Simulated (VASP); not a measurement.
Input of a VASP 6.6.1 run:

Contents of INCAR:

```
  PREC = Accurate
  ENCUT = 400
  EDIFF = 1E-6
  ISMEAR = -1
  SIGMA = 0.01
  LREAL = Auto
  LASPH = True
  NELM = 120
  ALGO = Normal
  ISIF = 2
  LWAVE = False
  LCHARG = False
  GGA = PE
  NBANDS = 166
  NELECT = 288.0
  GGA_COMPAT = False
```

KPOINTS

```
Automatic mesh
0
Gamma
  1 1 1
```

POSCAR

```
Ga16Sb16H
1.0
   -6.1326088200      6.1326088200     -6.1326088200
    6.1326088200      6.1326088200      6.1326088200
    6.1326088200     -6.1326088200     -6.1326088200
Ga Sb H
16 16 1
Direct
   -0.0066279297      0.0009280716     -0.0122942784
   -0.0212745511      0.2395337846      0.7439748130
    0.0174534204      0.5260052605      0.5384935836
   -0.0118892305      0.7378619170      0.2421996158
    0.2433060780      0.0057452711      0.7439461139
    0.2279588575      0.2370735755      0.4872851160
    0.2362109736      0.5047351121      0.2440176023
    0.2653048723      0.7659953762      0.0286700171
    0.5152662746      0.0224067773      0.5253014817
    0.4758767575      0.2455916469      0.2445801687
    0.4878136023      0.5025767321     -0.0103501629
    0.4869136590      0.7397794533      0.7352174470
    0.7539638734     -0.0065100353      0.2519242700
    0.7375595171      0.2385976414      0.0311784113
    0.7494783435      0.5002334390      0.7632617109
    0.7307890706      0.7201226476      0.4870819398
   -0.0062316057     -0.0133081210      0.2313207220
   -0.0146553453      0.2542294064      0.0022856504
    0.0155196594      0.5151187843      0.7875204732
   -0.0011980220      0.7537840152      0.4988357467
    0.2459397043     -0.0026549875     -0.0092596808
    0.2363409346      0.2543787719      0.7441958445
    0.2382161561      0.4928683027      0.4889485190
    0.2642306965      0.7744064784      0.2807029684
    0.4999453887      0.0018708188      0.7642203567
    0.4971948464      0.2623460989      0.5102450836
    0.4789172253      0.4887213726      0.2304826610
    0.5054992241      0.7605141852     -0.0032558737
    0.7443603748     -0.0199036012      0.4974995291
    0.7537190347      0.2623678678      0.3396814571
    0.7395490456      0.4837624716      0.0066961714
    0.7464249122      0.7445425975      0.7484257736
    0.7450395312      0.2468565246      0.4980934851
```

Potentials or basis: VASP PAW PBE potentials, release 64 (Ga_d, Sb, H).

The run is started by

```bash
$ cat potpaw_PBE.64/Ga_d/POTCAR potpaw_PBE.64/Sb/POTCAR potpaw_PBE.64/H/POTCAR > POTCAR
$ mpirun -np 1 vasp_gam > vasp.out
```

Question: Estimate the largest force.

Answer: 0.073 eV/Å.

Forces in eV/Å, atoms in the order of the input:
```
Ga  -0.007  0.007 -0.006
Ga   0.000  0.008 -0.011
Ga  -0.012  0.006 -0.002
Ga  -0.008  0.011 -0.015
Ga  -0.003  0.004 -0.007
Ga  -0.002  0.010 -0.008
Ga  -0.005  0.001  0.001
Ga  -0.002  0.013  0.001
Ga  -0.011  0.000 -0.003
Ga   0.002  0.011 -0.009
Ga  -0.005  0.005 -0.005
Ga  -0.006  0.011 -0.012
Ga  -0.004  0.008 -0.003
Ga   0.008 -0.002 -0.010
Ga  -0.002  0.003  0.000
Ga   0.001  0.013 -0.005
Sb  -0.004 -0.009  0.006
Sb   0.009 -0.005  0.006
Sb   0.001 -0.004  0.007
Sb   0.003 -0.011  0.010
Sb  -0.010 -0.018 -0.002
Sb   0.007 -0.006  0.021
Sb   0.009 -0.004  0.003
Sb   0.015 -0.005 -0.004
Sb   0.009 -0.004  0.008
Sb   0.003 -0.004  0.011
Sb   0.004  0.001  0.005
Sb   0.004 -0.002  0.013
Sb  -0.001 -0.006  0.002
Sb  -0.030  0.035  0.036
Sb  -0.006 -0.008  0.008
Sb   0.006 -0.008 -0.001
H    0.039 -0.050 -0.037
```

Caveat: the k points lie up to 0.72 Å⁻¹ apart; the cell carries a net charge on a neutralising background, which shifts energy and pressure.

Run time: the PBE single point behind this (33 atoms in its input) needed 4.5 min on one MPI rank of Intel Xeon Platinum 8488C (Sapphire Rapids). The host was shared, so the time is rough.
